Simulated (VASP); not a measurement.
# BeS2 (P-6m2) in VASP: single point with PBE

Aim: the single point of BeS2 with PBE.

Everything below comes from runs of VASP 6.6.1. Logs are shortened: lines on timing, memory, paths and dates and some standing lists are left out, and cuts for length are marked.

## 1. The cell of the first run

The structure is hexagonal, space group P-6m2 (No. 187). Conventional cell: a = 3.334 Å, b = 3.334 Å, c = 4.957 Å, α = 90.00°, β = 90.00°, γ = 120.00°. Be (site symmetry -6m2) has 6 S at 2.27 Å within 3.0 Å. Within 3.0 Å of S (site symmetry 3m) lie 3 Be at 2.27 Å and 2 S at 2.41 to 2.55 Å.

The cell was generated, and may not be a known phase.

## 2. Single point, PBE

File INCAR:

```
ALGO = Normal
EDIFF = 1E-6
ENCUT = 600
GGA = PE
GGA_COMPAT = False
ISIF = 2
ISMEAR = 0
LASPH = True
LCHARG = False
LREAL = False
LWAVE = False
NBANDS = 14
NELM = 120
PREC = Accurate
SIGMA = 0.2
```

File KPOINTS:

```
k-points
0
Gamma
  6 6 5
```

File POSCAR:

```
BeS2
1.0
    3.3344253564      0.0000000000      0.0000000000
   -1.6672126782      2.8876970657      0.0000000000
    0.0000000000      0.0000000000      4.9566474433
Be S
1 2
Direct
    0.0000000000      0.0000000000      0.5000000000
    0.3333333333      0.6666666667      0.2572735407
    0.3333333333      0.6666666667      0.7427264593
```

Potentials or basis: VASP PAW PBE potentials, release 64 (Be, S).

Run with:

```sh
> cat potpaw_PBE.64/Be/POTCAR potpaw_PBE.64/S/POTCAR > POTCAR
> mpirun -np 1 vasp_std > vasp.out
```

OUTCAR:

```text
EDIFF = 1E-6
   ENCUT = 600
   GGA = PE
   ISIF = 2
   ISMEAR = 0
   LASPH = True
   LREAL = False
   NELM = 120
   PREC = Accurate

 ion  position               nearest neighbor table
   1  0.000  0.000  0.500-   2 2.27   3 2.27   2 2.27   3 2.27   2 2.27   3 2.27
   2  0.333  0.667  0.257-   1 2.27   1 2.27   1 2.27   3 2.41   3 2.55
   3  0.333  0.667  0.743-   1 2.27   1 2.27   1 2.27   2 2.41   2 2.55

  LATTYP: Found a hexagonal cell.
 ALAT       =     3.3344253564
 C/A-ratio  =     1.4865072429

  Lattice vectors:

 A1 = (   3.3344253564,   0.0000000000,   0.0000000000)
 A2 = (  -1.6672126782,   2.8876970657,   0.0000000000)
 A3 = (   0.0000000000,   0.0000000000,   4.9566474433)

Analysis of symmetry for initial positions (statically):
=====================================================================
 Subroutine PRICEL returns:
 Original cell was already a primitive cell.

 Routine SETGRP: Setting up the symmetry group for a
 hexagonal supercell.

 Subroutine GETGRP returns: Found 12 space group operations
 (whereof 12 operations were pure point group operations)
 out of a pool of 24 trial point group operations.

The static configuration has the point symmetry D_3h.

Analysis of symmetry for dynamics (positions and initial velocities):
=====================================================================
 Subroutine PRICEL returns:
 Original cell was already a primitive cell.

 Routine SETGRP: Setting up the symmetry group for a
 hexagonal supercell.

 Subroutine GETGRP returns: Found 12 space group operations
 (whereof 12 operations were pure point group operations)
 out of a pool of 24 trial point group operations.

The dynamic configuration has the point symmetry D_3h.

 Subroutine INISYM returns: Found 12 space group operations
 (whereof 12 operations are pure point group operations),
 and found     1 'primitive' translations

----------------------------------------------------------------------------------------

                                     Primitive cell

  volume of cell :      47.7266

  direct lattice vectors                    reciprocal lattice vectors
     3.334425356  0.000000000  0.000000000     0.299901750  0.173148356  0.000000000
    -1.667212678  2.887697066  0.000000000     0.000000000  0.346296712  0.000000000
     0.000000000  0.000000000  4.956647443     0.000000000  0.000000000  0.201749269

  length of vectors
     3.334425356  3.334425356  4.956647443     0.346296712  0.346296712  0.201749269

  position of ions in fractional coordinates (direct lattice)
     0.000000000  0.000000000  0.500000000
     0.333333333  0.666666667  0.257273541
     0.333333333  0.666666667  0.742726459

  ion indices of the primitive-cell ions
   primitive index   ion index
                 1           1
                 2           2
                 3           3

----------------------------------------------------------------------------------------

 KPOINTS: k-points

Automatic generation of k-mesh.
 Grid dimensions read from file:
 generate k-points for:    6    6    5

 Generating k-lattice:

  Cartesian coordinates                     Fractional coordinates (reciprocal lattice)
     0.049983625  0.028858059  0.000000000     0.166666667  0.000000000  0.000000000
     0.000000000  0.057716119  0.000000000     0.000000000  0.166666667  0.000000000
     0.000000000  0.000000000  0.040349854     0.000000000  0.000000000  0.200000000

  Length of vectors
     0.057716119  0.057716119  0.040349854

  Shift w.r.t. Gamma in fractional coordinates (k-lattice)
     0.000000000  0.000000000  0.000000000

 Subroutine IBZKPT returns following result:
 ===========================================

 Found     21 irreducible k-points:

 Following reciprocal coordinates:
            Coordinates               Weight
  0.000000  0.000000  0.000000      1.000000
  0.166667  0.000000  0.000000      6.000000
  0.333333  0.000000  0.000000      6.000000
  0.500000 -0.000000  0.000000      3.000000
  0.166667  0.166667  0.000000      6.000000
  0.333333  0.166667  0.000000     12.000000
[... 13 lines left out ...]
  0.333333  0.166667  0.400000     24.000000
  0.333333  0.333333  0.400000      4.000000
   k-points           NKPTS =     21   k-points in BZ     NKDIM =     21   number of bands    NBANDS=     14
   number of dos      NEDOS =    301   number of ions     NIONS =      3
   total plane-waves  NPLWV =  31360
   dimension x,y,z NGX =    28 NGY =   28 NGZ =   40
   dimension x,y,z NGXF=    56 NGYF=   56 NGZF=   80
   ions per type =               1   2
   NGX,Y,Z   is equivalent  to a cutoff of  13.96, 13.96, 13.42 a.u.
   NGXF,Y,Z  is equivalent  to a cutoff of  27.92, 27.92, 26.83 a.u.
 SYSTEM =  unknown system
   PREC   = accura    normal or accurate (medium, high low for compatibility)
   ISTART =      0    job   : 0-new  1-cont  2-samecut
   ICHARG =      2    charge: 1-file 2-atom 10-const
   ISPIN  =      1    spin polarized calculation?
   LNONCOLLINEAR =      F non collinear calculations
   LSORBIT =      F    spin-orbit coupling
   LASPH  =      T    aspherical Exc in radial PAW
   ENCUT  =  600.0 eV  44.10 Ry    6.64 a.u.   6.66  6.66  9.90*2*pi/ulx,y,z
   NELM   =    120;   NELMIN=  2; NELMDL= -5     # of ELM steps
   EDIFF  = 0.1E-05   stopping-criterion for ELM
   LREAL  =      F    real-space projection
   EDIFFG = 0.1E-04   stopping-criterion for IOM
   NSW    =      0    number of steps for IOM
   IBRION =     -1    ionic relax: 0-MD 1-quasi-New 2-CG
   NFREE  =      0    steps in history (QN), initial steepest desc. (CG)
   ISIF   =      2    stress and relaxation
   ISYM   =      2    0-nonsym 1-usesym 2-fastsym
   POTIM  = 0.5000    time-step for ionic-motion
   TEBEG  =    0.0;   TEEND  =   0.0 temperature during run
   PSTRESS=    0.0 pullay stress
   NELECT =      14.0000    total number of electrons
   NUPDOWN=      -1.0000    fix difference up-down
   EMIN   =  10.00;   EMAX   =-10.00  energy-range for DOS
   EFERMI =   0.00;   METHOD = LEGACY
   ISMEAR =     0;   SIGMA  =   0.20  broadening in eV -4-tet -1-fermi 0-gaus
   EFERMI_NEDOS =   21; number of points for ismear=-14 and -15
   IALGO  =     38    algorithm
   IMIX   =      4    mixing-type and parameters
     AMIX     =   0.40;   BMIX     =  1.00
     AMIX_MAG =   1.60;   BMIX_MAG =  1.00
  volume/ion in A,a.u.               =      15.91       107.36
  Fermi-wavevector in a.u.,A,eV,Ry     =   1.087754  2.055557 16.098528  1.183208
  Thomas-Fermi vector in A             =   2.223920
   LORBIT       =      0    0 simple, 1 ext, 2 COOP (PROOUT), +10 PAW based schemes
   GGA     = PE    functional components
   LHFCALC =     F    Hartree Fock is set to
   AEXX    =    0.0000 exact exchange contribution
   IVDW    =     0    specifies the selected vdW correction
   LEPSILON=     F    determine dielectric tensor
   LRPA    =     F    only Hartree local field effects (RPA)
 non-spin polarized calculation
 Gauss-broadening in eV      SIGMA  =   0.20
  energy-cutoff  :      600.00
  volume of cell :       47.73
 maximum number of plane-waves:      1616
 NGX is ok and might be reduce to    28

 number of electron      13.9999998 magnetization

 Free energy of the ion-electron system (eV)
  ---------------------------------------------------
  ext. energy  EPLUGINS =         0.00000000
  ---------------------------------------------------
  free energy    TOTEN  =       -12.43610486 eV

  energy without entropy =      -12.39759832  energy(sigma->0) =      -12.41685159

 E-fermi :   5.1371     XC(G=0):  -9.8272

 val. band max:        5.1354934189   @ k =   0.1667   0.1667   0.0000
 cond. band min:       5.2193932886   @ k =   0.5000  -0.0000   0.4000
 fundamental gap:      0.0838998697
 Fermi energy:         5.1371267076

 k-point     1 :       0.0000    0.0000    0.0000
  band No.  band energies     occupation
      1     -10.4127      2.00000
      2      -6.5402      2.00000
      3      -2.0736      2.00000
      4       3.3275      2.00000
      5       3.3275      2.00000
      6       6.1751      0.00000
      7       6.1751      0.00000
      8       8.5967      0.00000
      9       8.8851      0.00000
     10      10.2680      0.00000
     11      10.2680      0.00000
     12      12.7738      0.00000
     13      14.8752      0.00000
     14      14.8752      0.00000

 k-point     2 :       0.1667    0.0000    0.0000
  band No.  band energies     occupation
      1     -10.1552      2.00000
      2      -6.2621      2.00000
      3      -1.8659      2.00000
      4       1.6405      2.00000
      5       2.8575      2.00000
      6       4.7396      1.99506
      7       5.9025      0.00000
      8       8.8930      0.00000
      9       9.3364      0.00000
     10      10.7056      0.00000
     11      11.0431      0.00000
     12      12.5805      0.00000
     13      13.1747      0.00000
     14      14.7882      0.00000

 k-point     3 :       0.3333    0.0000    0.0000
  band No.  band energies     occupation
      1      -9.5413      2.00000
      2      -5.5893      2.00000
      3      -1.3963      2.00000
      4      -0.7066      2.00000
      5       2.1320      2.00000
      6       2.5609      2.00000
      7       5.4296      0.03863
      8       8.4896      0.00000
      9       9.1820      0.00000
     10       9.3236      0.00000
     11      11.5746      0.00000
     12      12.3746      0.00000
     13      15.0783      0.00000
     14      16.2810      0.00000
[... 273 lines left out ...]
 k-point    20 :       0.3333    0.1667    0.4000
  band No.  band energies     occupation
      1      -8.5796      2.00000
      2      -6.8395      2.00000
      3      -0.8120      2.00000
      4       0.8807      2.00000
      5       1.2495      2.00000
      6       2.2545      2.00000
      7       3.2729      2.00000
      8       5.2329      0.49821
      9      10.6555      0.00000
     10      11.1526      0.00000
     11      12.3006      0.00000
     12      12.8785      0.00000
     13      14.4265      0.00000
     14      15.7454      0.00000

 k-point    21 :       0.3333    0.3333    0.4000
  band No.  band energies     occupation
      1      -8.3767      2.00000
      2      -6.6293      2.00000
      3      -0.3810      2.00000
      4      -0.1950      2.00000
      5       1.1063      2.00000
      6       2.0479      2.00000
      7       2.3874      2.00000
      8       5.3851      0.07950
      9      11.5437      0.00000
     10      11.6529      0.00000
     11      13.3422      0.00000
     12      14.5574      0.00000
     13      14.6128      0.00000
     14      14.7115      0.00000

------------------------ aborting loop because EDIFF is reached ----------------------------------------

  FORCE on cell =-STRESS in cart. coord.  units (eV):
  Direction    XX          YY          ZZ          XY          YZ          ZX
  --------------------------------------------------------------------------------------
  -------------------------------------------------------------------------------------
  Total        0.0414800      0.0414800      0.1545649      0.0000000      0.0000000      0.0000000
  in kB        1.3924797      1.3924797      5.1887281      0.0000000      0.0000000      0.0000000
  external PRESSURE =       2.6578958 kB  Pullay stress =       0.0000000 kB

 VOLUME and BASIS-vectors are now :
 -----------------------------------------------------------------------------
  energy-cutoff  :      600.00
  volume of cell :       47.73
      direct lattice vectors                 reciprocal lattice vectors
     3.334425356  0.000000000  0.000000000     0.299901750  0.173148356  0.000000000
    -1.667212678  2.887697066  0.000000000     0.000000000  0.346296712  0.000000000
     0.000000000  0.000000000  4.956647443     0.000000000  0.000000000  0.201749269

 POSITION                                       TOTAL-FORCE (eV/Angst)
 -----------------------------------------------------------------------------------
      0.00000      0.00000      2.47832         0.000000     -0.000000      0.000000
     -0.00000      1.92513      1.27521        -0.000000      0.000000      0.030290
     -0.00000      1.92513      3.68143        -0.000000     -0.000000     -0.030290
 -----------------------------------------------------------------------------------
    total drift:                                0.000000     -0.000000     -0.000000

  FREE ENERGIE OF THE ION-ELECTRON SYSTEM (eV)
  ---------------------------------------------------
  free  energy   TOTEN  =       -12.4361048564 eV

  energy  without entropy=      -12.3975983234  energy(sigma->0) =      -12.41685159
```

It took 10 s on 1 thread of Intel Xeon 8481C, shared host; peak memory 0.17 GiB.

What came out:

| Item | Value |
| --- | --- |
| Free energy | -12.4361 eV |
| Pressure | 0.3 GPa |
| Largest force | 0.030 eV/Å |
| Band gap on the k mesh | zero (bands 7 and 8 overlap by 1.34 eV) |

Forces on the atoms (eV/Å):
```
Be   0.000  0.000  0.000
S    0.000  0.000  0.030
S    0.000  0.000 -0.030
```

Levels at points of the mesh, in eV from the Fermi level:
| k point | band 3 | band 4 | band 5 | band 6 | band 7 | band 8 | band 9 | band 10 | band 11 | band 12 |
| --- | --- | --- | --- | --- | --- | --- | --- | --- | --- | --- |
| (0.00, 0.00, 0.00) | -7.21 | -1.81 | -1.81 | 1.04 | 1.04 | 3.46 | 3.75 | 5.13 | 5.13 | 7.64 |
| (0.50, 0.00, 0.00) | -6.90 | -6.24 | -3.59 | -3.30 | 0.08 | 2.82 | 3.29 | 4.42 | 6.36 | 6.75 |

Caveat: the k points lie up to 0.36 Å⁻¹ apart, too coarse for converged energies and pressures of a metal.

The gap in the log of VASP goes by the Fermi energy; the results here count the filled bands.